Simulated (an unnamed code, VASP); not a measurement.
**Te2Mo: VASP beside the unnamed code**

```
Mo Te
1.0
     3.56136    0.00000    0.00000
    -1.78068    3.08423    0.00000
     0.00000    0.00000   31.53418
Mo Te
1 2
Direct
  0.33333 0.66667 0.28540
  0.66667 0.33333 0.34214
  0.66667 0.33333 0.22867
```

Alike in both runs: task single point; functional HSE06; k mesh 6 × 6 × 1; no spin polarisation.

|  | VASP | unnamed code |
| --- | --- | --- |
| version | VASP 6.6.1 | unnamed code |
| potentials or method | VASP PAW PBE potentials, release 64 (Mo_sv, Te) | plane waves, PAW |
| plane-wave cutoff (eV) | 520 | 420 |
| occupations | gaussian, width 0.01 eV | fixed |
| valence electrons in the cell | 26 | 46 |

```csv
,VASP,unnamed code,unnamed code less VASP
gap on the k mesh at the Fermi level (eV),1.45,1.45,0.000
rms of the force components (eV/Å),0.144,0.134,-0.0098
```

Atom by atom the forces differ by 0.010 eV/Å (rms over components). VASP's potentials hold 26 valence electrons a cell and the unnamed code's 46, so a difference there can come from the potentials and not from the codes. The unnamed code's warnings: stress exchange threshold loose, stress scf threshold loose.

Spin-orbit coupling is off throughout.

Cost of the runs:

|  | VASP | unnamed code |
| --- | --- | --- |
| wall time | not given | 99 s |
| run on | 1 core | 4 threads |
| processor | Intel Xeon Platinum 8175M (Skylake/Cascade Lake) | Arm Neoverse V1 |
| launch command | `mpirun -np 1 vasp_std > vasp.out` | `dft run input.yaml --threads 4 --pin off --max-ram 7372MiB --backend cpu --events-out ev --progress --plain --runs-dir out` |

Each run was timed once on a host shared with other jobs, which can slow it. A run may also have computed things that aren't shown. The unnamed code was a development build. These times show the scale of the cost.
